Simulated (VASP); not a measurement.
# Si2C3 (Fd-3m) in VASP: single point with PBE

Aim: the single point of Si2C3 with PBE.

Program: VASP 6.6.1. These are calculated values, not measurements. Logs are shortened: lines on timing, memory, paths and dates and some standing lists are left out, and cuts for length are marked.

## 1. The cell of the first run

Symmetry: Fd-3m, No. 227, cubic system. The conventional cell has a = 7.863 Å, b = 7.863 Å, c = 7.863 Å, α = 90.00°, β = 90.00°, γ = 90.00°. Si (site symmetry -3m) has 2 C at 1.70 Å within 2.3 Å. C (site symmetry -3m) has 12 C at 2.78 to 3.26 Å and 6 Si at 2.78 Å within 3.7 Å. C (site symmetry -43m) has 4 Si at 1.70 Å within 2.3 Å.

The cell was generated, and may not be a known phase.

## 2. Single point, PBE

Input file INCAR:

```
SYSTEM = Si2C3
PREC = Accurate
ENCUT = 600
EDIFF = 1E-6
ISMEAR = 0
SIGMA = 0.2
LREAL = .FALSE.
LASPH = .TRUE.
NELM = 120
ALGO = Normal
ISIF = 2
LWAVE = .FALSE.
LCHARG = .FALSE.
GGA = PE
NBANDS = 31
GGA_COMPAT = .FALSE.
```

Input file KPOINTS:

```
regular mesh
0
G
  4 4 4
  0 0 0
```

Input file POSCAR:

```
Si2C3
1.0
    0.0000000000      3.9316609620      3.9316609620
    3.9316609620      0.0000000000      3.9316609620
    3.9316609620      3.9316609620      0.0000000000
Si C
4 6
Direct
    0.6250000000      0.6250000000      0.6250000000
    0.6250000000      0.6250000000      0.1250000000
    0.6250000000      0.1250000000      0.6250000000
    0.1250000000      0.6250000000      0.6250000000
    0.1250000000      0.1250000000      0.1250000000
    0.1250000000      0.1250000000      0.6250000000
    0.1250000000      0.6250000000      0.1250000000
    0.6250000000      0.1250000000      0.1250000000
    0.7500000000      0.7500000000      0.7500000000
    0.5000000000      0.5000000000      0.5000000000
```

Potentials or basis: VASP PAW PBE potentials, release 64 (Si, C).

Command:

```console
cat potpaw_PBE.64/Si/POTCAR potpaw_PBE.64/C/POTCAR > POTCAR
mpirun -np 1 vasp_std > vasp.out
```

OUTCAR:

```text
SYSTEM = Si2C3
   PREC = Accurate
   ENCUT = 600
   EDIFF = 1E-6
   ISMEAR = 0
   LREAL = .FALSE.
   LASPH = .TRUE.
   NELM = 120
   ISIF = 2
   GGA = PE

 ion  position               nearest neighbor table
   1  0.625  0.625  0.625-   9 1.70  10 1.70   4 2.78   2 2.78   3 2.78   2 2.78   3 2.78   4 2.78

   2  0.625  0.625  0.125-   9 1.70  10 1.70   1 2.78   1 2.78   3 2.78   4 2.78   3 2.78   4 2.78

   3  0.625  0.125  0.625-   9 1.70  10 1.70   1 2.78   2 2.78   1 2.78   2 2.78   4 2.78   4 2.78

   4  0.125  0.625  0.625-   9 1.70  10 1.70   1 2.78   2 2.78   3 2.78   1 2.78   2 2.78   3 2.78

   5  0.125  0.125  0.125-
   6  0.125  0.125  0.625-
   7  0.125  0.625  0.125-
   8  0.625  0.125  0.125-
   9  0.750  0.750  0.750-   2 1.70   3 1.70   4 1.70   1 1.70
  10  0.500  0.500  0.500-   2 1.70   3 1.70   4 1.70   1 1.70

  LATTYP: Found a face centered cubic cell.
 ALAT       =     7.8633219240

  Lattice vectors:

 A1 = (   0.0000000000,   3.9316609620,   3.9316609620)
 A2 = (   3.9316609620,   0.0000000000,   3.9316609620)
 A3 = (   3.9316609620,   3.9316609620,   0.0000000000)

Analysis of symmetry for initial positions (statically):
=====================================================================
 Subroutine PRICEL returns:
 Original cell was already a primitive cell.

 Routine SETGRP: Setting up the symmetry group for a
 face centered cubic supercell.

 Subroutine GETGRP returns: Found 48 space group operations
 (whereof 24 operations were pure point group operations)
 out of a pool of 48 trial point group operations.

The static configuration has the point symmetry T_d .
 The point group associated with its full space group is O_h .

Analysis of symmetry for dynamics (positions and initial velocities):
=====================================================================
 Subroutine PRICEL returns:
 Original cell was already a primitive cell.

 Routine SETGRP: Setting up the symmetry group for a
 face centered cubic supercell.

 Subroutine GETGRP returns: Found 48 space group operations
 (whereof 24 operations were pure point group operations)
 out of a pool of 48 trial point group operations.

The dynamic configuration has the point symmetry T_d .
 The point group associated with its full space group is O_h .
[... 102 lines left out ...]
   IBRION =     -1    ionic relax: 0-MD 1-quasi-New 2-CG
   NFREE  =      0    steps in history (QN), initial steepest desc. (CG)
   ISIF   =      2    stress and relaxation
   ISYM   =      2    0-nonsym 1-usesym 2-fastsym
   POTIM  = 0.5000    time-step for ionic-motion
   TEBEG  =    0.0;   TEEND  =   0.0 temperature during run
   PSTRESS=    0.0 pullay stress
   NELECT =      40.0000    total number of electrons
   NUPDOWN=      -1.0000    fix difference up-down
   EMIN   =  10.00;   EMAX   =-10.00  energy-range for DOS
   EFERMI =   0.00;   METHOD = LEGACY
   ISMEAR =     0;   SIGMA  =   0.20  broadening in eV -4-tet -1-fermi 0-gaus
   EFERMI_NEDOS =   21; number of points for ismear=-14 and -15
   IALGO  =     38    algorithm
   IMIX   =      4    mixing-type and parameters
     AMIX     =   0.40;   BMIX     =  1.00
     AMIX_MAG =   1.60;   BMIX_MAG =  1.00
  volume/ion in A,a.u.               =      12.16        82.03
  Fermi-wavevector in a.u.,A,eV,Ry     =   1.130252  2.135867 17.381041  1.277470
  Thomas-Fermi vector in A             =   2.266948
   LORBIT       =      0    0 simple, 1 ext, 2 COOP (PROOUT), +10 PAW based schemes
   GGA     = PE    functional components
   LHFCALC =     F    Hartree Fock is set to
   AEXX    =    0.0000 exact exchange contribution
   IVDW    =     0    specifies the selected vdW correction
   LEPSILON=     F    determine dielectric tensor
   LRPA    =     F    only Hartree local field effects (RPA)
 non-spin polarized calculation
 Gauss-broadening in eV      SIGMA  =   0.20
  energy-cutoff  :      600.00
  volume of cell :      121.55
 maximum number of plane-waves:      4088
 NGX is ok and might be reduce to    48

 number of electron      39.9999999 magnetization

 Free energy of the ion-electron system (eV)
  ---------------------------------------------------
  ext. energy  EPLUGINS =         0.00000000
  ---------------------------------------------------
  free energy    TOTEN  =       -50.20232538 eV

  energy without entropy =      -50.14437632  energy(sigma->0) =      -50.17335085

 E-fermi :   6.8224     XC(G=0): -10.7327

 val. band max:        6.7715019407   @ k =   0.2500   0.0000   0.0000
 cond. band min:       6.9975165777   @ k =  -0.2500   0.5000   0.2500
 fundamental gap:      0.2260146370
 Fermi energy:         6.8223733077

 k-point     1 :       0.0000    0.0000    0.0000
  band No.  band energies     occupation
      1     -10.8007      2.00000
      2      -8.5935      2.00000
      3      -4.0181      2.00000
      4      -3.3888      2.00000
      5      -3.3888      2.00000
      6      -3.3888      2.00000
[... 261 lines left out ...]
     30       9.0439      0.00000
     31      10.2055      0.00000

------------------------ aborting loop because EDIFF is reached ----------------------------------------

  FORCE on cell =-STRESS in cart. coord.  units (eV):
  Direction    XX          YY          ZZ          XY          YZ          ZX
  --------------------------------------------------------------------------------------
  -------------------------------------------------------------------------------------
  Total       -0.5009081     -0.5009081     -0.5009081      0.0000000      0.0000000     -0.0000000
  in kB       -6.6025310     -6.6025310     -6.6025310      0.0000000      0.0000000     -0.0000000
  external PRESSURE =      -6.6025310 kB  Pullay stress =       0.0000000 kB

 VOLUME and BASIS-vectors are now :
 -----------------------------------------------------------------------------
  energy-cutoff  :      600.00
  volume of cell :      121.55
      direct lattice vectors                 reciprocal lattice vectors
     0.000000000  3.931660962  3.931660962    -0.127172715  0.127172715  0.127172715
     3.931660962  0.000000000  3.931660962     0.127172715 -0.127172715  0.127172715
     3.931660962  3.931660962  0.000000000     0.127172715  0.127172715 -0.127172715

 POSITION                                       TOTAL-FORCE (eV/Angst)
 -----------------------------------------------------------------------------------
      4.91458      4.91458      4.91458         0.000000      0.000000     -0.000000
      2.94875      2.94875      4.91458         0.000000      0.000000     -0.000000
      2.94875      4.91458      2.94875         0.000000      0.000000     -0.000000
      4.91458      2.94875      2.94875         0.000000      0.000000     -0.000000
      0.98292      0.98292      0.98292         0.000000      0.000000     -0.000000
      2.94875      2.94875      0.98292         0.000000      0.000000     -0.000000
      2.94875      0.98292      2.94875         0.000000      0.000000     -0.000000
      0.98292      2.94875      2.94875         0.000000      0.000000     -0.000000
      5.89749      5.89749      5.89749        -0.000000     -0.000000      0.000000
      3.93166      3.93166      3.93166         0.000000      0.000000      0.000000
 -----------------------------------------------------------------------------------
    total drift:                                0.000000     -0.000000     -0.000000

  FREE ENERGIE OF THE ION-ELECTRON SYSTEM (eV)
  ---------------------------------------------------
  free  energy   TOTEN  =       -50.2023253767 eV

  energy  without entropy=      -50.1443763199  energy(sigma->0) =      -50.17335085
```

OSZICAR:

```text
N       E                     dE             d eps       ncg     rms          rms(c)
DAV:   1     0.125734201596E+03    0.12573E+03   -0.19741E+04   496   0.128E+03
DAV:   2    -0.450128042072E+02   -0.17075E+03   -0.16295E+03   613   0.214E+02
DAV:   3    -0.573515321609E+02   -0.12339E+02   -0.12086E+02   664   0.512E+01
DAV:   4    -0.576363446530E+02   -0.28481E+00   -0.28295E+00   627   0.895E+00
DAV:   5    -0.576435420285E+02   -0.71974E-02   -0.71928E-02   690   0.130E+00    0.181E+01
DAV:   6    -0.501915972052E+02    0.74519E+01   -0.19878E+01   554   0.215E+01    0.766E+00
DAV:   7    -0.502635994480E+02   -0.72002E-01   -0.55645E+00   604   0.104E+01    0.361E+00
DAV:   8    -0.502146803339E+02    0.48919E-01   -0.17557E-01   581   0.194E+00    0.182E+00
DAV:   9    -0.502039571722E+02    0.10723E-01   -0.33739E-02   682   0.999E-01    0.310E-01
DAV:  10    -0.502021369710E+02    0.18202E-02   -0.80514E-03   660   0.457E-01    0.163E-01
DAV:  11    -0.502024150649E+02   -0.27809E-03   -0.22292E-03   595   0.224E-01    0.827E-02
DAV:  12    -0.502023285074E+02    0.86558E-04   -0.16504E-04   652   0.638E-02    0.348E-02
DAV:  13    -0.502023253853E+02    0.31221E-05   -0.79721E-05   649   0.415E-02    0.361E-03
DAV:  14    -0.502023253767E+02    0.85570E-08   -0.15320E-06   424   0.611E-03
   1 F= -.50202325E+02 E0= -.50173351E+02  d E =-.579491E-01
```

stdout:

```text
POSCAR found type information on POSCAR SiC
 POSCAR found :  2 types and      10 ions
 scaLAPACK will be used
 LDA part: xc-table for (Slater+PW92), standard interpolation
 POSCAR, INCAR and KPOINTS ok, starting setup
 FFT: planning ... GRIDC
 FFT: planning ... GRID_SOFT
 FFT: planning ... GRID
 WAVECAR not read
 entering main loop
```

Run time: 1.7 min. Hardware: 1 thread of Intel Xeon (Emerald Rapids), shared host; peak memory 0.31 GiB.

What came out:

```yaml
Free_energy: -50.2023 eV
Pressure: -0.7 GPa
Band_gap_on_the_k_mesh: zero (bands 20 and 21 overlap by 1.82 eV)
```

Levels at points of the mesh, in eV from the Fermi level:
| k point | band 17 | band 18 | band 19 | band 20 | band 21 | band 22 | band 23 | band 24 |
| --- | --- | --- | --- | --- | --- | --- | --- | --- |
| (0.00, 0.00, 0.00) | -2.72 | -2.72 | 0.39 | 1.12 | 1.12 | 1.12 | 2.40 | 2.40 |
| (0.50, 0.00, 0.00) | -2.00 | -1.26 | -1.11 | -1.11 | -0.31 | 0.50 | 1.23 | 1.23 |
| (0.50, 0.50, 0.00) | -1.36 | -1.36 | -0.72 | -0.72 | -0.71 | -0.71 | 1.16 | 1.16 |

The gap in the log of VASP goes by the Fermi energy; the results here count the filled bands.